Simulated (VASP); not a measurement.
V: single point with PBE+U

Crystal: V.

```
CELL_PARAMETERS angstrom
3.02400 0.00000 0.00000
0.00000 3.02400 0.00000
0.00000 0.00000 3.02400
ATOMIC_POSITIONS crystal
V 0.00000 0.00000 0.00000
V 0.50000 0.50000 0.50000
```

```
Program             : VASP 6.6.1
Task                : single point
Functional          : PBE
Potentials or basis : VASP PAW PBE potentials, release 64 (V_sv)
Cutoff              : 500 eV
k mesh              : 10 × 10 × 10
Occupations         : fermi-dirac, width 0.1 eV
Spin                : collinear spin
Starting moments    : [0.0, 2.0] μB
Hubbard terms       : V d U = 4.3 eV
```

```
Pressure                                              : 23.2 GPa
Net moment                                            : 1.68 μB per cell
Site moments                                          : V -1.06, +2.42 μB
Valence electrons inside the program's atomic spheres : V 11.56, 11.67
```

Levels at points of the mesh, in eV from the Fermi level:
Spin up:
```tsv
k point	band 10	band 11	band 12	band 13	band 14	band 15	band 16	band 17	band 18	band 19
(0.00, 0.00, 0.00)	-2.47	-2.47	-0.62	-0.62	-0.62	3.32	3.32	3.65	3.65	3.65
(0.50, 0.00, 0.00)	-3.19	-0.96	-0.96	-0.51	0.04	0.67	1.52	1.52	2.79	3.59
(0.50, 0.50, 0.00)	-3.11	-1.95	-1.95	0.84	0.84	2.78	2.97	2.99	3.84	3.84
(0.50, 0.50, 0.50)	-2.63	-2.63	-0.83	-0.83	-0.83	3.06	3.06	4.37	4.37	9.19
```
Spin down:
| k point | band 10 | band 11 | band 12 | band 13 | band 14 | band 15 |
| --- | --- | --- | --- | --- | --- | --- |
| (0.00, 0.00, 0.00) | -2.70 | -2.70 | 0.79 | 0.79 | 0.79 | 3.58 |
| (0.50, 0.00, 0.00) | -2.52 | -1.40 | 0.28 | 0.28 | 1.28 | 1.68 |
| (0.50, 0.50, 0.00) | -2.69 | -0.49 | -0.49 | 1.40 | 1.40 | 1.71 |
| (0.50, 0.50, 0.50) | -1.44 | -1.44 | 0.62 | 0.62 | 0.62 | 1.77 |

Eigenvalues of the final occupation matrices:
```csv
site,spin,trace,eigenvalues
site 1 d,1,0.96,0.12 0.12 0.24 0.24 0.24
site 1 d,2,2.07,0.40 0.40 0.40 0.43 0.43
site 2 d,1,2.72,0.29 0.29 0.71 0.71 0.71
site 2 d,2,0.39,0.08 0.08 0.08 0.08 0.08
```

It took 2.4 min on 1 thread of Intel Xeon 8259CL (shared host), peak memory 0.18 GiB.

Caveat: the cell stands under pressure; the U is typed as a test and isn't derived for this compound.
